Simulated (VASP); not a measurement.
# LiTlTe2 (P-4m2) in VASP: further runs, part 2 of 2

VASP 6.6.1. The steps go on from the part before.

**4. Single point, r2SCAN (32.16 Å³/atom)**

This run uses another cell than the first one, of 32.16 Å³/atom.

POSCAR reads:

```
LiTlTe2
1.0
    4.5041376864      0.0000000000      0.0000000000
    0.0000000000      4.5041376864      0.0000000000
    0.0000000000      0.0000000000      6.3413112521
Li Te Tl
1 2 1
Direct
    0.0000000000      0.0000000000      0.0000000000
    0.0000000000      0.5000000000      0.2309160861
    0.5000000000      0.0000000000      0.7690839139
    0.5000000000      0.5000000000      0.5000000000
```

INCAR.step1 reads:

```
PREC = Accurate
ENCUT = 520
ISMEAR = 0
SIGMA = 0.01
LREAL = False
LASPH = True
NELM = 60
NBANDS = 22
GGA = PE
ALGO = Normal
EDIFF = 1E-4
LWAVE = True
LCHARG = False
```

INCAR.step2 reads:

```
PREC = Accurate
ENCUT = 520
EDIFF = 1E-6
ISMEAR = 0
SIGMA = 0.01
LREAL = False
LASPH = True
NELM = 60
ALGO = Normal
ISIF = 2
LWAVE = False
LCHARG = False
METAGGA = R2SCAN
LMIXTAU = True
NBANDS = 22
ISTART = 1
```

KPOINTS reads:

```
Automatic mesh
0
Gamma
  4 4 4
```

Potentials or basis: VASP PAW PBE potentials, release 64 (Li_sv, Te, Tl_d).

Run with:

```bash
> cat potpaw_PBE.64/Li_sv/POTCAR potpaw_PBE.64/Te/POTCAR potpaw_PBE.64/Tl_d/POTCAR > POTCAR
> cp INCAR.step1 INCAR
> mpirun -np 1 vasp_std > vasp.out
> cp INCAR.step2 INCAR
> mpirun -np 1 vasp_std > vasp.out
```

OUTCAR:

```text
PREC = Accurate
   ENCUT = 520
   EDIFF = 1E-6
   ISMEAR = 0
   LREAL = False
   LASPH = True
   NELM = 60
   ISIF = 2
   METAGGA = R2SCAN
   ISTART = 1

 ion  position               nearest neighbor table
   1  0.000  0.000  0.000-   2 2.69   3 2.69   2 2.69   3 2.69
   2  0.000  0.500  0.231-   1 2.69   1 2.69   4 2.83   4 2.83
   3  0.500  0.000  0.769-   1 2.69   1 2.69   4 2.83   4 2.83
   4  0.500  0.500  0.500-   2 2.83   3 2.83   3 2.83   2 2.83

  LATTYP: Found a simple tetragonal cell.
[... 640 lines left out ...]
  FORCE on cell =-STRESS in cart. coord.  units (eV):
  Direction    XX          YY          ZZ          XY          YZ          ZX
  --------------------------------------------------------------------------------------
  -------------------------------------------------------------------------------------
  Total        1.7910891      1.7910891      1.7486535      0.0000000      0.0000000      0.0000000
  in kB       22.3061899     22.3061899     21.7776979      0.0000000      0.0000000      0.0000000
  external PRESSURE =      22.1300259 kB  Pullay stress =       0.0000000 kB

 VOLUME and BASIS-vectors are now :
 -----------------------------------------------------------------------------
  energy-cutoff  :      520.00
  volume of cell :      128.65
      direct lattice vectors                 reciprocal lattice vectors
     4.504137686  0.000000000  0.000000000     0.222018080  0.000000000  0.000000000
     0.000000000  4.504137686  0.000000000     0.000000000  0.222018080  0.000000000
     0.000000000  0.000000000  6.341311252     0.000000000  0.000000000  0.157696092

 POSITION                                       TOTAL-FORCE (eV/Angst)
 -----------------------------------------------------------------------------------
      0.00000      0.00000      0.00000         0.000000      0.000000      0.000000
      0.00000      2.25207      1.46431        -0.000000      0.000000     -0.247182
      2.25207      0.00000      4.87700         0.000000      0.000000      0.247182
      2.25207      2.25207      3.17066         0.000000     -0.000000      0.000000
 -----------------------------------------------------------------------------------
    total drift:                                0.000000      0.000000      0.000000

  FREE ENERGIE OF THE ION-ELECTRON SYSTEM (eV)
  ---------------------------------------------------
  free  energy   TOTEN  =      -108.5194736841 eV

  energy  without entropy=     -108.5194736841  energy(sigma->0) =     -108.51947368
```

OUTCAR.step1:

```text
PREC = Accurate
   ENCUT = 520
   ISMEAR = 0
   LREAL = False
   LASPH = True
[... 670 lines left out ...]
      0.00000      0.00000      0.00000        -0.000000      0.000000      0.000000
      0.00000      2.25207      1.46431        -0.000000      0.000000     -0.423482
      2.25207      0.00000      4.87700         0.000000      0.000000      0.423482
      2.25207      2.25207      3.17066        -0.000000     -0.000000      0.000000
 -----------------------------------------------------------------------------------
    total drift:                                0.000000      0.000000      0.000000

  FREE ENERGIE OF THE ION-ELECTRON SYSTEM (eV)
  ---------------------------------------------------
  free  energy   TOTEN  =       -12.0399222901 eV

  energy  without entropy=      -12.0399222901  energy(sigma->0) =      -12.03992229
```

OSZICAR.step1:

```text
N       E                     dE             d eps       ncg     rms          rms(c)
DAV:   1     0.135567573257E+03    0.13557E+03   -0.11434E+04   792   0.111E+03
DAV:   2    -0.438712466470E+01   -0.13995E+03   -0.13527E+03   956   0.219E+02
DAV:   3    -0.121245960558E+02   -0.77375E+01   -0.76842E+01  1248   0.447E+01
DAV:   4    -0.124980383449E+02   -0.37344E+00   -0.37185E+00  1222   0.837E+00
DAV:   5    -0.125034759813E+02   -0.54376E-02   -0.54375E-02  1086   0.104E+00    0.731E+00
DAV:   6    -0.120926226122E+02    0.41085E+00   -0.78315E-01   852   0.671E+00    0.544E+00
DAV:   7    -0.120383907836E+02    0.54232E-01   -0.44722E-01   942   0.395E+00    0.194E+00
DAV:   8    -0.120381610307E+02    0.22975E-03   -0.78496E-02   894   0.195E+00    0.492E-01
DAV:   9    -0.120390573255E+02   -0.89629E-03   -0.55305E-03   992   0.461E-01    0.243E-01
DAV:  10    -0.120396585181E+02   -0.60119E-03   -0.74616E-04   912   0.149E-01    0.104E-01
DAV:  11    -0.120399233860E+02   -0.26487E-03   -0.36741E-04   750   0.116E-01    0.349E-02
DAV:  12    -0.120399222901E+02    0.10959E-05   -0.22484E-05   528   0.282E-02
   1 F= -.12039922E+02 E0= -.12039922E+02  d E =-.107841E-25
```

Wall time 3.5 min (1 thread of AMD EPYC 7R13 (Zen 3), shared host); peak memory 0.25 GiB.

What came out:

| Quantity | Value |
| --- | --- |
| Free energy | -108.5195 eV |
| Largest force | 0.247 eV/Å |
| Band gap on the k mesh | 0.50 eV |

Forces in eV/Å, atoms in the order of the input:
```
Li   0.000  0.000  0.000
Te   0.000  0.000 -0.247
Te   0.000  0.000  0.247
Tl   0.000  0.000  0.000
```

Levels at points of the mesh, in eV from the valence-band top:
| k point | band 11 | band 12 | band 13 | band 14 | band 15 | band 16 | band 17 | band 18 |
| --- | --- | --- | --- | --- | --- | --- | --- | --- |
| (0.00, 0.00, 0.00) | -1.90 | -0.23 | 0.00 | 0.00 | 0.50 | 2.87 | 4.75 | 4.86 |
| (0.50, 0.00, 0.00) | -2.36 | -1.95 | -1.12 | -0.53 | 2.06 | 4.91 | 5.30 | 5.53 |
| (0.50, 0.50, 0.00) | -2.36 | -1.91 | -1.91 | -1.26 | 1.02 | 2.90 | 2.90 | 5.52 |
| (0.00, 0.00, 0.50) | -1.38 | -1.38 | -0.84 | -0.84 | 1.81 | 3.08 | 4.66 | 5.95 |
| (0.50, 0.00, 0.50) | -1.05 | -1.01 | -0.62 | -0.52 | 0.52 | 4.77 | 4.78 | 5.36 |
| (0.50, 0.50, 0.50) | -2.24 | -2.24 | -2.00 | -1.77 | 2.92 | 4.97 | 4.97 | 6.16 |

Caveat: the cutoff is under 1.25 times the usual one of these potentials, so pressure, stress and relaxed cells hold a basis-set (Pulay) error; the PAW data sets were made with another functional, which shifts forces and pressure a little; spin-orbit coupling is left out, which moves the levels of the heavy elements.

**5. Single point, r2SCAN (35.24 Å³/atom)**

This run uses another cell than the first one, of 35.24 Å³/atom.

POSCAR reads:

```
LiTlTe2
1.0
    4.6435284953      0.0000000000      0.0000000000
    0.0000000000      4.6435284953      0.0000000000
    0.0000000000      0.0000000000      6.5375575853
Li Te Tl
1 2 1
Direct
    0.0000000000      0.0000000000      0.0000000000
    0.0000000000      0.5000000000      0.2309160861
    0.5000000000      0.0000000000      0.7690839139
    0.5000000000      0.5000000000      0.5000000000
```

INCAR.step1 reads:

```
PREC = Accurate ; ENCUT = 520
ISMEAR = 0 ; SIGMA = 0.01
LREAL = F ; LASPH = T
NELM = 80 ; NBANDS = 22
GGA = PE ; ALGO = Normal
EDIFF = 1E-4 ; LWAVE = T
LCHARG = F
```

INCAR.step2 reads:

```
PREC = Accurate ; ENCUT = 520
EDIFF = 1E-6 ; ISMEAR = 0
SIGMA = 0.01 ; LREAL = F
LASPH = T ; NELM = 80
ALGO = Normal ; ISIF = 2
LWAVE = F ; LCHARG = F
METAGGA = R2SCAN ; LMIXTAU = T
NBANDS = 22 ; ISTART = 1
```

KPOINTS is that of step 4.

Run with:

```bash
> cat potpaw_PBE.64/Li_sv/POTCAR potpaw_PBE.64/Te/POTCAR potpaw_PBE.64/Tl_d/POTCAR > POTCAR
> cp INCAR.step1 INCAR
> mpirun -np 1 vasp_std > vasp.out
> cp INCAR.step2 INCAR
> mpirun -np 1 vasp_std > vasp.out
```

Wall time 3.3 min (1 thread of Intel Xeon 8481C, shared host); peak memory 0.29 GiB.

Results (log left out):

```
Free energy            : -108.5657 eV
Largest force          : 0.094 eV/Å
Band gap on the k mesh : 0.34 eV
```

Forces on the atoms (eV/Å):
```
Li   0.000  0.000  0.000
Te   0.000  0.000  0.094
Te   0.000  0.000 -0.094
Tl   0.000  0.000  0.000
```

Levels at points of the mesh, in eV from the valence-band top:
| k point | band 11 | band 12 | band 13 | band 14 | band 15 | band 16 | band 17 | band 18 |
| --- | --- | --- | --- | --- | --- | --- | --- | --- |
| (0.00, 0.00, 0.00) | -1.64 | -0.22 | 0.00 | 0.00 | 0.34 | 2.99 | 4.73 | 4.85 |
| (0.50, 0.00, 0.00) | -2.02 | -1.70 | -0.98 | -0.43 | 1.79 | 4.81 | 5.25 | 5.39 |
| (0.50, 0.50, 0.00) | -2.05 | -1.65 | -1.65 | -1.04 | 0.98 | 3.05 | 3.05 | 5.59 |
| (0.00, 0.00, 0.50) | -1.19 | -1.19 | -0.70 | -0.70 | 1.57 | 3.11 | 4.73 | 5.88 |
| (0.50, 0.00, 0.50) | -0.93 | -0.91 | -0.52 | -0.41 | 0.41 | 4.64 | 4.76 | 5.30 |
| (0.50, 0.50, 0.50) | -1.92 | -1.92 | -1.74 | -1.48 | 2.53 | 4.88 | 4.88 | 6.12 |

Caveat: the cutoff is under 1.25 times the usual one of these potentials, so pressure, stress and relaxed cells hold a basis-set (Pulay) error; the PAW data sets were made with another functional, which shifts forces and pressure a little; spin-orbit coupling is left out, which moves the levels of the heavy elements.

**6. Single point, PBE (32.95 Å³/atom)**

This run uses another cell than the first one, of 32.95 Å³/atom.

INCAR reads:

```
ALGO     = Normal         # electronic algorithm
EDIFF    = 1E-6           # SCF threshold, eV
ENCUT    = 520            # plane-wave cutoff, eV
GGA      = PE             # functional
ISIF     = 2              # what is computed and relaxed
ISMEAR   = 0              # smearing method
LASPH    = T              # aspherical terms in the spheres
LCHARG   = F              # write CHGCAR
LREAL    = F              # projectors in reciprocal space
LWAVE    = F              # write WAVECAR
NBANDS   = 22             # bands
NELM     = 80             # most SCF steps
PREC     = Accurate       # precision mode
SIGMA    = 0.01           # smearing width, eV
```

KPOINTS reads:

```
k-points
0
Gamma
  4 4 4
```

POSCAR reads:

```
LiTlTe2
1.0
    4.5631390182      0.0000000000      0.0000000000
    0.0000000000      4.5631390182      0.0000000000
    0.0000000000      0.0000000000      6.3303667960
Li Te Tl
1 2 1
Direct
    0.0000000000      0.0000000000      0.0000000000
    0.0000000000      0.5000000000      0.2268560347
    0.5000000000      0.0000000000      0.7731439653
    0.5000000000      0.5000000000      0.5000000000
```

Potentials or basis: VASP PAW PBE potentials, release 64 (Li_sv, Te, Tl_d).

Run with:

```bash
> cat potpaw_PBE.64/Li_sv/POTCAR potpaw_PBE.64/Te/POTCAR potpaw_PBE.64/Tl_d/POTCAR > POTCAR
> mpirun -np 1 vasp_std > vasp.out
```

OUTCAR:

```text
EDIFF = 1E-6
   ENCUT = 520
   GGA = PE
   ISIF = 2
   ISMEAR = 0
   LASPH = T
   LREAL = F
   NELM = 80
   PREC = Accurate

 ion  position               nearest neighbor table
   1  0.000  0.000  0.000-   2 2.70   3 2.70   2 2.70   3 2.70
   2  0.000  0.500  0.227-   1 2.70   1 2.70   4 2.86   4 2.86
   3  0.500  0.000  0.773-   1 2.70   1 2.70   4 2.86   4 2.86
   4  0.500  0.500  0.500-   2 2.86   3 2.86   3 2.86   2 2.86

[... 640 lines left out ...]

  FORCE on cell =-STRESS in cart. coord.  units (eV):
  Direction    XX          YY          ZZ          XY          YZ          ZX
  --------------------------------------------------------------------------------------
  -------------------------------------------------------------------------------------
  Total        1.6114336      1.6114336      1.5222652      0.0000000      0.0000000      0.0000000
  in kB       19.5869464     19.5869464     18.5031051      0.0000000      0.0000000      0.0000000
  external PRESSURE =      19.2256660 kB  Pullay stress =       0.0000000 kB

 VOLUME and BASIS-vectors are now :
 -----------------------------------------------------------------------------
  energy-cutoff  :      520.00
  volume of cell :      131.81
      direct lattice vectors                 reciprocal lattice vectors
     4.563139018  0.000000000  0.000000000     0.219147389  0.000000000  0.000000000
     0.000000000  4.563139018  0.000000000     0.000000000  0.219147389  0.000000000
     0.000000000  0.000000000  6.330366796     0.000000000  0.000000000  0.157968729

 POSITION                                       TOTAL-FORCE (eV/Angst)
 -----------------------------------------------------------------------------------
      0.00000      0.00000      0.00000         0.000000      0.000000      0.000000
      0.00000      2.28157      1.43608        -0.000000      0.000000     -0.192831
      2.28157      0.00000      4.89428        -0.000000     -0.000000      0.192831
      2.28157      2.28157      3.16518        -0.000000      0.000000      0.000000
 -----------------------------------------------------------------------------------
    total drift:                                0.000000      0.000000      0.000000

  FREE ENERGIE OF THE ION-ELECTRON SYSTEM (eV)
  ---------------------------------------------------
  free  energy   TOTEN  =       -12.1061438487 eV

  energy  without entropy=      -12.1061438487  energy(sigma->0) =      -12.10614385
```

OSZICAR:

```text
N       E                     dE             d eps       ncg     rms          rms(c)
DAV:   1     0.131789918424E+03    0.13179E+03   -0.10980E+04   792   0.108E+03
DAV:   2    -0.495627645094E+01   -0.13675E+03   -0.13220E+03   930   0.219E+02
DAV:   3    -0.122576723766E+02   -0.73014E+01   -0.72553E+01  1250   0.436E+01
DAV:   4    -0.125551111112E+02   -0.29744E+00   -0.29622E+00  1192   0.772E+00
DAV:   5    -0.125597859591E+02   -0.46748E-02   -0.46746E-02  1086   0.101E+00    0.676E+00
DAV:   6    -0.121570930506E+02    0.40269E+00   -0.77976E-01   852   0.653E+00    0.504E+00
DAV:   7    -0.121038982557E+02    0.53195E-01   -0.42074E-01   942   0.377E+00    0.190E+00
DAV:   8    -0.121043562290E+02   -0.45797E-03   -0.72287E-02   918   0.183E+00    0.459E-01
DAV:   9    -0.121052226511E+02   -0.86642E-03   -0.52952E-03   980   0.454E-01    0.222E-01
DAV:  10    -0.121058396903E+02   -0.61704E-03   -0.76505E-04   942   0.145E-01    0.981E-02
DAV:  11    -0.121061247574E+02   -0.28507E-03   -0.36796E-04   894   0.108E-01    0.324E-02
DAV:  12    -0.121061240087E+02    0.74870E-06   -0.18199E-05   958   0.242E-02    0.184E-02
DAV:  13    -0.121061435244E+02   -0.19516E-04   -0.33988E-05   864   0.235E-02    0.437E-03
DAV:  14    -0.121061438487E+02   -0.32426E-06   -0.64927E-07   900   0.467E-03
   1 F= -.12106144E+02 E0= -.12106144E+02  d E =-.220764E-29
```

Run time: 38 s. Hardware: 1 thread of Intel Xeon 8481C, shared host; peak memory 0.26 GiB.

Results:

- Free energy: -12.1061 eV
- Largest force: 0.193 eV/Å
- Band gap on the k mesh: 0.18 eV

Forces on the atoms (eV/Å):
```
Li   0.000  0.000  0.000
Te   0.000  0.000 -0.193
Te   0.000  0.000  0.193
Tl   0.000  0.000  0.000
```

Levels at points of the mesh, in eV from the valence-band top:
| k point | band 11 | band 12 | band 13 | band 14 | band 15 | band 16 | band 17 | band 18 |
| --- | --- | --- | --- | --- | --- | --- | --- | --- |
| (0.00, 0.00, 0.00) | -1.80 | -0.23 | 0.00 | 0.00 | 0.18 | 2.62 | 4.26 | 4.43 |
| (0.50, 0.00, 0.00) | -2.16 | -1.85 | -1.06 | -0.53 | 1.74 | 4.44 | 4.85 | 5.09 |
| (0.50, 0.50, 0.00) | -2.17 | -1.76 | -1.76 | -1.12 | 0.75 | 2.63 | 2.63 | 5.11 |
| (0.00, 0.00, 0.50) | -1.26 | -1.26 | -0.85 | -0.85 | 1.52 | 2.74 | 4.28 | 5.45 |
| (0.50, 0.00, 0.50) | -0.99 | -0.93 | -0.52 | -0.52 | 0.22 | 4.22 | 4.36 | 5.00 |
| (0.50, 0.50, 0.50) | -2.10 | -2.10 | -1.94 | -1.59 | 2.57 | 4.67 | 4.67 | 5.77 |

Caveat: the cutoff is under 1.25 times the usual one of these potentials, so pressure, stress and relaxed cells hold a basis-set (Pulay) error; spin-orbit coupling is left out, which moves the levels of the heavy elements.

**7. The runs side by side**

| level | cell | gap on the mesh (eV) | largest force (eV/Å) |
| --- | --- | --- | --- |
| r2SCAN | a = 4.552, b = 4.552, c = 6.408 Å, 4 atoms, atomic positions A | 0.44 | 0.12 |
| PBE | a = 4.611, b = 4.611, c = 6.397 Å, 4 atoms, atomic positions B | 0.13 | 0.08 |
| r2SCAN | a = 4.504, b = 4.504, c = 6.341 Å, 4 atoms, atomic positions A | 0.50 | 0.25 |
| r2SCAN | a = 4.644, b = 4.644, c = 6.538 Å, 4 atoms, atomic positions A | 0.34 | 0.09 |
| PBE | a = 4.563, b = 4.563, c = 6.330 Å, 4 atoms, atomic positions B | 0.18 | 0.19 |

Alike in all rows: task single point; potentials or basis VASP PAW PBE potentials, release 64 (Li_sv, Te, Tl_d); no spin polarisation; k mesh 4 × 4 × 4; cutoff (eV) 520; smearing gaussian 0.01 eV.

Caveats: the cutoff is under 1.25 times the usual one of these potentials, so pressure, stress and relaxed cells hold a basis-set (Pulay) error; spin-orbit coupling is left out, which moves the levels of the heavy elements; the PAW data sets were made with another functional, which shifts forces and pressure a little (at least some runs).

Total energies depend on the potentials used, so only differences within one code and one set of settings carry meaning.
